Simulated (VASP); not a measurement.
# MnRuC4N4 (P-43m) in VASP: further runs

Runs on MnRuC4N4. Level: PBE. Tasks: single point.

All numbers are computed with VASP 6.6.1; they aren't measurements. Logs are shortened: lines on timing, memory, paths and dates and some standing lists are left out, and cuts for length are marked.

**1. The cell of the first run**

The structure is cubic, space group P-43m (No. 215). Conventional cell: a = 5.881 Å, b = 5.881 Å, c = 5.881 Å, α = 90.00°, β = 90.00°, γ = 90.00°. Mn (site symmetry -43m) has 4 N at 1.97 Å within 2.6 Å. Within 2.6 Å of Ru (site symmetry -43m) lie 4 C at 1.94 Å. Within 1.6 Å of C (site symmetry 3m) lie 1 N at 1.18 Å. N (site symmetry 3m) has 1 C at 1.18 Å within 1.6 Å.

**2. Single point, PBE, collinear spin, ferromagnetic start**

INCAR

```
PREC = Accurate
ENCUT = 520
EDIFF = 1E-7
ISMEAR = 0
SIGMA = 0.1
LREAL = F
LASPH = T
NELM = 150
ALGO = Normal
ISIF = 2
LWAVE = F
LCHARG = F
ISPIN = 2
MAGMOM = 4 1 0 0 0 0 0 0 0 0
LORBIT = 11
LMAXMIX = 4
GGA = PE
NBANDS = 46
```

KPOINTS

```
Automatic mesh
0
Gamma
  4 4 4
```

POSCAR

```
MnRuC4N4
1.0
    5.8814128432      0.0000000000      0.0000000000
    0.0000000000      5.8814128432      0.0000000000
    0.0000000000      0.0000000000      5.8814128432
Mn Ru C N
1 1 4 4
Direct
    0.5000000000      0.5000000000      0.5000000000
    0.0000000000      0.0000000000      0.0000000000
    0.1906654114      0.1906654114      0.1906654114
    0.1906654114      0.8093345886      0.8093345886
    0.8093345886      0.1906654114      0.8093345886
    0.8093345886      0.8093345886      0.1906654114
    0.3068371251      0.3068371251      0.3068371251
    0.3068371251      0.6931628749      0.6931628749
    0.6931628749      0.3068371251      0.6931628749
    0.6931628749      0.6931628749      0.3068371251
```

Potentials or basis: VASP PAW PBE potentials, release 64 (Mn_pv, Ru_pv, C, N).

Run with:

```console
$ cat potpaw_PBE.64/Mn_pv/POTCAR potpaw_PBE.64/Ru_pv/POTCAR potpaw_PBE.64/C/POTCAR potpaw_PBE.64/N/POTCAR > POTCAR
$ mpirun -np 1 vasp_std > vasp.out
```

OUTCAR:

```text
PREC = Accurate
   ENCUT = 520
   EDIFF = 1E-7
   ISMEAR = 0
   LREAL = F
   LASPH = T
   NELM = 150
   ISIF = 2
   ISPIN = 2
   LORBIT = 11
   GGA = PE

 ion  position               nearest neighbor table
   1  0.500  0.500  0.500-   7 1.97   8 1.97   9 1.97  10 1.97
   2  0.000  0.000  0.000-   3 1.94   4 1.94   5 1.94   6 1.94
   3  0.191  0.191  0.191-   7 1.18   2 1.94
   4  0.191  0.809  0.809-   8 1.18   2 1.94
   5  0.809  0.191  0.809-   9 1.18   2 1.94
   6  0.809  0.809  0.191-  10 1.18   2 1.94
   7  0.307  0.307  0.307-   3 1.18   1 1.97
   8  0.307  0.693  0.693-   4 1.18   1 1.97
   9  0.693  0.307  0.693-   5 1.18   1 1.97
  10  0.693  0.693  0.307-   6 1.18   1 1.97

  LATTYP: Found a simple cubic cell.
 ALAT       =     5.8814128432

  Lattice vectors:

 A1 = (   5.8814128432,   0.0000000000,   0.0000000000)
 A2 = (   0.0000000000,   5.8814128432,   0.0000000000)
 A3 = (   0.0000000000,   0.0000000000,   5.8814128432)

Analysis of symmetry for initial positions (statically):
=====================================================================
 Subroutine PRICEL returns:
 Original cell was already a primitive cell.

 Routine SETGRP: Setting up the symmetry group for a
 simple cubic supercell.

 Subroutine GETGRP returns: Found 24 space group operations
 (whereof 24 operations were pure point group operations)
 out of a pool of 48 trial point group operations.

The static configuration has the point symmetry T_d .

Analysis of symmetry for dynamics (positions and initial velocities):
=====================================================================
 Subroutine PRICEL returns:
 Original cell was already a primitive cell.

 Routine SETGRP: Setting up the symmetry group for a
 simple cubic supercell.

 Subroutine GETGRP returns: Found 24 space group operations
 (whereof 24 operations were pure point group operations)
 out of a pool of 48 trial point group operations.

The dynamic configuration has the point symmetry T_d .

Analysis of structural, dynamic, and magnetic symmetry:
=====================================================================
 Subroutine PRICEL returns:
 Original cell was already a primitive cell.

 Routine SETGRP: Setting up the symmetry group for a
 simple cubic supercell.

 Subroutine GETGRP returns: Found 24 space group operations
 (whereof 24 operations were pure point group operations)
 out of a pool of 48 trial point group operations.

The overall configuration has the point symmetry T_d .

 Subroutine INISYM returns: Found 24 space group operations
 (whereof 24 operations are pure point group operations),
 and found     1 'primitive' translations

----------------------------------------------------------------------------------------

                                     Primitive cell

  volume of cell :     203.4441

  direct lattice vectors                    reciprocal lattice vectors
     5.881412843  0.000000000  0.000000000     0.170027173  0.000000000  0.000000000
     0.000000000  5.881412843  0.000000000     0.000000000  0.170027173  0.000000000
     0.000000000  0.000000000  5.881412843     0.000000000  0.000000000  0.170027173

  length of vectors
     5.881412843  5.881412843  5.881412843     0.170027173  0.170027173  0.170027173

  position of ions in fractional coordinates (direct lattice)
     0.500000000  0.500000000  0.500000000
     0.000000000  0.000000000  0.000000000
     0.190665411  0.190665411  0.190665411
     0.190665411  0.809334589  0.809334589
     0.809334589  0.190665411  0.809334589
     0.809334589  0.809334589  0.190665411
     0.306837125  0.306837125  0.306837125
     0.306837125  0.693162875  0.693162875
     0.693162875  0.306837125  0.693162875
     0.693162875  0.693162875  0.306837125

  ion indices of the primitive-cell ions
   primitive index   ion index
                 1           1
                 2           2
[... 52 lines left out ...]
   ions per type =               1   1   4   4
   NGX,Y,Z   is equivalent  to a cutoff of  13.57, 13.57, 13.57 a.u.
   NGXF,Y,Z  is equivalent  to a cutoff of  27.14, 27.14, 27.14 a.u.
 SYSTEM =  unknown system
   PREC   = accura    normal or accurate (medium, high low for compatibility)
   ISTART =      0    job   : 0-new  1-cont  2-samecut
   ICHARG =      2    charge: 1-file 2-atom 10-const
   ISPIN  =      2    spin polarized calculation?
   LNONCOLLINEAR =      F non collinear calculations
   LSORBIT =      F    spin-orbit coupling
   LASPH  =      T    aspherical Exc in radial PAW
   ENCUT  =  520.0 eV  38.22 Ry    6.18 a.u.  10.94 10.94 10.94*2*pi/ulx,y,z
   NELM   =    150;   NELMIN=  2; NELMDL= -5     # of ELM steps
   EDIFF  = 0.1E-06   stopping-criterion for ELM
   LREAL  =      F    real-space projection
   EDIFFG = 0.1E-05   stopping-criterion for IOM
   NSW    =      0    number of steps for IOM
   IBRION =     -1    ionic relax: 0-MD 1-quasi-New 2-CG
   NFREE  =      0    steps in history (QN), initial steepest desc. (CG)
   ISIF   =      2    stress and relaxation
   ISYM   =      2    0-nonsym 1-usesym 2-fastsym
   POTIM  = 0.5000    time-step for ionic-motion
   TEBEG  =    0.0;   TEEND  =   0.0 temperature during run
   PSTRESS=    0.0 pullay stress
   NELECT =      63.0000    total number of electrons
   NUPDOWN=      -1.0000    fix difference up-down
   EMIN   =  10.00;   EMAX   =-10.00  energy-range for DOS
   EFERMI =   0.00;   METHOD = LEGACY
   ISMEAR =     0;   SIGMA  =   0.10  broadening in eV -4-tet -1-fermi 0-gaus
   EFERMI_NEDOS =   21; number of points for ismear=-14 and -15
   IALGO  =     38    algorithm
   IMIX   =      4    mixing-type and parameters
     AMIX     =   0.40;   BMIX     =  1.00
     AMIX_MAG =   1.60;   BMIX_MAG =  1.00
  volume/ion in A,a.u.               =      20.34       137.29
  Fermi-wavevector in a.u.,A,eV,Ry     =   1.107576  2.093014 16.690587  1.226724
  Thomas-Fermi vector in A             =   2.244092
   LORBIT       =     11    0 simple, 1 ext, 2 COOP (PROOUT), +10 PAW based schemes
   GGA     = PE    functional components
   LHFCALC =     F    Hartree Fock is set to
   AEXX    =    0.0000 exact exchange contribution
   IVDW    =     0    specifies the selected vdW correction
   LEPSILON=     F    determine dielectric tensor
   LRPA    =     F    only Hartree local field effects (RPA)
 spin polarized calculation
 Gauss-broadening in eV      SIGMA  =   0.10
  energy-cutoff  :      520.00
  volume of cell :      203.44
 maximum number of plane-waves:      5520
 NGX is ok and might be reduce to    48

 number of electron      62.9999999 magnetization       3.0001299

 Free energy of the ion-electron system (eV)
  ---------------------------------------------------
  ext. energy  EPLUGINS =         0.00000000
  ---------------------------------------------------
  free energy    TOTEN  =       -84.04564490 eV

  energy without entropy =      -84.00020147  energy(sigma->0) =      -84.02292318

 E-fermi :  -0.2721     XC(G=0):  -7.3808

 val. band max:       -0.2903261828   @ k =   0.5000   0.0000   0.0000
 cond. band min:      -0.2641242343   @ k =   0.5000   0.5000   0.5000
 fundamental gap:      0.0262019485
 Fermi energy:        -0.2721236415

 spin component 1

 k-point     1 :       0.0000    0.0000    0.0000
  band No.  band energies     occupation
      1     -50.2105      1.00000
      2     -50.2105      1.00000
      3     -50.2105      1.00000
      4     -43.2009      1.00000
      5     -43.2009      1.00000
      6     -43.2009      1.00000
[... 449 lines left out ...]
     42       4.9351      0.00000
     43       5.1562      0.00000
 Fermi energy:        -0.2721236415

 spin component 2

 k-point     1 :       0.0000    0.0000    0.0000
  band No.  band energies     occupation
      1     -45.9788      1.00000
      2     -45.9788      1.00000
      3     -45.9788      1.00000
      4     -43.6860      1.00000
      5     -43.6859      1.00000
      6     -43.6859      1.00000
[... 449 lines left out ...]
     42       5.0827      0.00000
     43       5.4372      0.00000
 [bands above 43 left out]

------------------------ aborting loop because EDIFF is reached ----------------------------------------

  FORCE on cell =-STRESS in cart. coord.  units (eV):
  Direction    XX          YY          ZZ          XY          YZ          ZX
  --------------------------------------------------------------------------------------
  -------------------------------------------------------------------------------------
  Total        0.3253415      0.3253415      0.3253415      0.0000000     -0.0000000      0.0000000
  in kB        2.5621526      2.5621526      2.5621526      0.0000000     -0.0000000      0.0000000
  external PRESSURE =       2.5621526 kB  Pullay stress =       0.0000000 kB

 VOLUME and BASIS-vectors are now :
 -----------------------------------------------------------------------------
  energy-cutoff  :      520.00
  volume of cell :      203.44
      direct lattice vectors                 reciprocal lattice vectors
     5.881412843  0.000000000  0.000000000     0.170027173  0.000000000  0.000000000
     0.000000000  5.881412843  0.000000000     0.000000000  0.170027173  0.000000000
     0.000000000  0.000000000  5.881412843     0.000000000  0.000000000  0.170027173

 POSITION                                       TOTAL-FORCE (eV/Angst)
 -----------------------------------------------------------------------------------
      2.94071      2.94071      2.94071         0.000000     -0.000000      0.000000
      0.00000      0.00000      0.00000         0.000000     -0.000000      0.000000
      1.12138      1.12138      1.12138        -0.205899     -0.205899     -0.205899
      1.12138      4.76003      4.76003        -0.205899      0.205899      0.205899
      4.76003      1.12138      4.76003         0.205899     -0.205899      0.205899
      4.76003      4.76003      1.12138         0.205899      0.205899     -0.205899
      1.80464      1.80464      1.80464         0.182783      0.182783      0.182783
      1.80464      4.07678      4.07678         0.182783     -0.182783     -0.182783
      4.07678      1.80464      4.07678        -0.182783      0.182783     -0.182783
      4.07678      4.07678      1.80464        -0.182783     -0.182783      0.182783
 -----------------------------------------------------------------------------------
    total drift:                               -0.000000     -0.000000     -0.000000

  FREE ENERGIE OF THE ION-ELECTRON SYSTEM (eV)
  ---------------------------------------------------
  free  energy   TOTEN  =       -84.0456449000 eV

  energy  without entropy=      -84.0002014672  energy(sigma->0) =      -84.02292318

 total charge

# of ion       s       p       d       tot
------------------------------------------
    1        0.276   6.317   4.911  11.504
    2        0.430   6.375   6.024  12.828
    3        0.946   1.629   0.000   2.575
    4        0.946   1.629   0.000   2.575
    5        0.946   1.629   0.000   2.575
    6        0.946   1.629   0.000   2.575
    7        1.299   2.581   0.000   3.880
    8        1.299   2.581   0.000   3.880
    9        1.299   2.581   0.000   3.880
   10        1.299   2.581   0.000   3.880
--------------------------------------------------
tot          9.686  29.533  10.934  50.153

 magnetization (x)

# of ion       s       p       d       tot
------------------------------------------
    1        0.019   0.071   3.823   3.913
    2       -0.004  -0.098  -0.536  -0.637
    3       -0.002   0.037   0.000   0.035
    4       -0.002   0.037   0.000   0.035
    5       -0.002   0.037   0.000   0.035
    6       -0.002   0.037   0.000   0.035
    7       -0.000  -0.079   0.000  -0.079
    8       -0.000  -0.079   0.000  -0.079
    9       -0.000  -0.079   0.000  -0.079
   10       -0.000  -0.079   0.000  -0.079
--------------------------------------------------
tot          0.007  -0.196   3.287   3.098
```

Run time: 4 min. Hardware: 1 thread of Intel Xeon Platinum 8488C (Sapphire Rapids), shared host; peak memory 0.49 GiB.

What came out:

```
Free energy                                           : -84.0456 eV
Pressure                                              : 0.3 GPa
Largest force                                         : 0.357 eV/Å
Band gap on the k mesh                                : zero (filled and empty bands overlap)
Net moment                                            : 3.00 μB per cell
Site moments                                          : Mn +3.91; Ru -0.64; C +0.04; N -0.08 μB
Valence electrons inside the program's atomic spheres : Mn 11.50; Ru 12.83; C 2.58; N 3.88
```

Forces in eV/Å, atoms in the order of the input:
```
Mn   0.000  0.000  0.000
Ru   0.000  0.000  0.000
C   -0.206 -0.206 -0.206
C   -0.206  0.206  0.206
C    0.206 -0.206  0.206
C    0.206  0.206 -0.206
N    0.183  0.183  0.183
N    0.183 -0.183 -0.183
N   -0.183  0.183 -0.183
N   -0.183 -0.183  0.183
```

Levels at points of the mesh, in eV from the Fermi level:
Spin up:
```tsv
k point	band 30	band 31	band 32	band 33	band 34	band 35	band 36	band 37
(0.00, 0.00, 0.00)	-0.91	-0.91	-0.86	-0.86	0.44	0.44	0.44	4.88
(0.50, 0.00, 0.00)	-1.32	-1.02	-1.02	-0.41	0.69	0.87	0.87	4.31
(0.50, 0.50, 0.00)	-1.33	-0.94	-0.94	-0.42	0.77	0.83	0.83	4.43
(0.50, 0.50, 0.50)	-0.83	-0.83	-0.79	-0.79	0.57	0.57	0.57	4.78
```
Spin down:
```csv
k point,band 26,band 27,band 28,band 29,band 30,band 31,band 32,band 33,band 34,band 35
"(0.00, 0.00, 0.00)",-3.74,-1.92,-1.92,-0.21,-0.21,-0.21,1.77,1.77,2.30,2.30
"(0.50, 0.00, 0.00)",-3.85,-1.85,-1.55,-0.32,-0.02,-0.02,1.50,1.92,2.36,2.36
"(0.50, 0.50, 0.00)",-3.84,-1.81,-1.56,-0.22,0.09,0.09,1.47,1.94,2.30,2.30
"(0.50, 0.50, 0.50)",-3.61,-1.89,-1.89,0.01,0.01,0.01,1.80,1.80,2.33,2.33
```

Caveat: a cell with one magnetic atom can't hold antiferromagnetic order, which such compounds often take. With open d or f shells a metallic result of PBE can be an artefact of self-interaction; +U or a hybrid may open a gap.

**3. Single point, PBE, collinear spin, ferromagnetic start**

INCAR

```
SYSTEM = MnRuC4N4
ALGO = Normal
EDIFF = 1E-6
ENCUT = 520
GGA = PE
ISIF = 2
ISMEAR = 0
ISPIN = 2
LASPH = .True.
LCHARG = .False.
LMAXMIX = 4
LORBIT = 11
LREAL = .False.
LWAVE = .False.
MAGMOM = 4 1 0 0 0 0 0 0 0 0
NBANDS = 46
NELM = 150
PREC = Accurate
SIGMA = 0.1
```

KPOINTS

```
k-points
0
Gamma
  4 4 4
  0 0 0
```

POSCAR

```
MnRuC4N4
1.0
    5.8843539400      0.0000000000      0.0000000000
    0.0000000000      5.8843539400      0.0000000000
    0.0000000000      0.0000000000      5.8843539400
Mn Ru C N
1 1 4 4
Direct
    0.5000000000      0.5000000000      0.5000000000
    0.0000000000      0.0000000000      0.0000000000
    0.1860282600      0.1860282600      0.1860282600
    0.1860282600      0.8139717400      0.8139717400
    0.8139717400      0.1860282600      0.8139717400
    0.8139717400      0.8139717400      0.1860282600
    0.3008241800      0.3008241800      0.3008241800
    0.3008241800      0.6991758200      0.6991758200
    0.6991758200      0.3008241800      0.6991758200
    0.6991758200      0.6991758200      0.3008241800
```

Potentials or basis: VASP PAW PBE potentials, release 64 (Mn_pv, Ru_pv, C, N).

Run with:

```console
$ cat potpaw_PBE.64/Mn_pv/POTCAR potpaw_PBE.64/Ru_pv/POTCAR potpaw_PBE.64/C/POTCAR potpaw_PBE.64/N/POTCAR > POTCAR
$ mpirun -np 1 vasp_std > vasp.out
```

Wall time 3.9 min (1 thread of Intel Xeon Platinum 8488C (Sapphire Rapids), shared host); peak memory 0.49 GiB.

The run converged. Its results:

- Free energy: -81.8899 eV
- Pressure: -1.0 GPa
- Largest force: 4.585 eV/Å
- Net moment: 0.00 μB per cell
- Valence electrons inside the program's atomic spheres: Mn 11.43; Ru 12.99; C 2.62; N 3.87

Forces on the atoms (eV/Å):
```
Mn   0.000  0.000  0.000
Ru   0.000  0.000  0.000
C   -0.985 -0.985 -0.985
C   -0.985  0.985  0.985
C    0.985 -0.985  0.985
C    0.985  0.985 -0.985
N    2.647  2.647  2.647
N    2.647 -2.647 -2.647
N   -2.647  2.647 -2.647
N   -2.647 -2.647  2.647
```

Levels at points of the mesh, in eV from the Fermi level:
Spin up:
```csv
k point,band 30,band 31,band 32,band 33,band 34,band 35
"(0.00, 0.00, 0.00)",-0.26,-0.26,-0.14,-0.14,0.57,0.57
"(0.50, 0.00, 0.00)",-0.46,-0.28,-0.28,0.44,0.64,0.89
"(0.50, 0.50, 0.00)",-0.46,-0.12,-0.12,0.44,0.69,0.76
"(0.50, 0.50, 0.50)",-0.11,0.00,0.00,0.00,0.53,0.53
```
Spin down:
```tsv
k point	band 29	band 30	band 31	band 32	band 33	band 34	band 35	band 36
(0.00, 0.00, 0.00)	-0.26	-0.26	-0.26	-0.14	-0.14	0.57	0.57	0.57
(0.50, 0.00, 0.00)	-0.91	-0.46	-0.28	-0.28	0.44	0.64	0.89	0.89
(0.50, 0.50, 0.00)	-0.85	-0.47	-0.12	-0.12	0.45	0.69	0.76	0.76
(0.50, 0.50, 0.50)	-0.11	-0.11	0.00	0.00	0.00	0.53	0.53	0.53
```

Caveat: the moments typed at the start vanished in this run; forces of over 1 eV/Å act on the atoms, so gaps and moduli don't describe the material at rest. With open d or f shells a metallic result of PBE can be an artefact of self-interaction; +U or a hybrid may open a gap.

The gap in the log of VASP goes by the Fermi energy; the results here count the filled bands.